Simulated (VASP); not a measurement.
## AcO: single point with PBEsol

Crystal: AcO.

```
CELL_PARAMETERS angstrom
0.00000 2.73613 2.73613
2.73613 0.00000 2.73613
2.73613 2.73613 0.00000
ATOMIC_POSITIONS crystal
Ac 0.50000 0.50000 0.50000
O 0.00000 0.00000 0.00000
```

| Item | Value |
| --- | --- |
| Program | VASP 6.6.1 |
| Task | single point |
| Functional | PBEsol |
| Potentials or basis | VASP PAW PBE potentials, release 64 (Ac, O) |
| Cutoff | 520 eV |
| k mesh | 6 × 6 × 6 |
| Occupations | gaussian, width 0.05 eV |
| Spin | no spin polarisation |

| Item | Value |
| --- | --- |
| Pressure | -8.4 GPa |
| Band gap on the k mesh | zero (an odd number of electrons rules out a gap without spin polarisation) |

Levels at points of the mesh, in eV from the Fermi level:
| k point | band 5 | band 6 | band 7 | band 8 | band 9 | band 10 | band 11 | band 12 |
| --- | --- | --- | --- | --- | --- | --- | --- | --- |
| (0.00, 0.00, 0.00) | -14.77 | -4.43 | -4.43 | -4.43 | -1.32 | 1.00 | 1.00 | 1.00 |
| (0.50, 0.00, 0.00) | -14.87 | -6.28 | -5.45 | -5.45 | 1.09 | 2.66 | 3.86 | 3.86 |
| (0.50, 0.50, 0.00) | -15.48 | -4.06 | -4.06 | -3.66 | -2.11 | 2.30 | 3.77 | 4.42 |

Run time: 21 s on 1 thread of Intel(R) Xeon(R) 6975P-C (Granite Rapids) (shared host), peak memory 0.17 GiB.

Caveat: the cell stands under tension; the PAW data sets were made with another functional, which shifts forces and pressure a little; spin-orbit coupling is left out, which moves the levels of the heavy elements; an odd number of electrons without spin polarisation forces a metal; a magnetic or distorted state may lie lower.
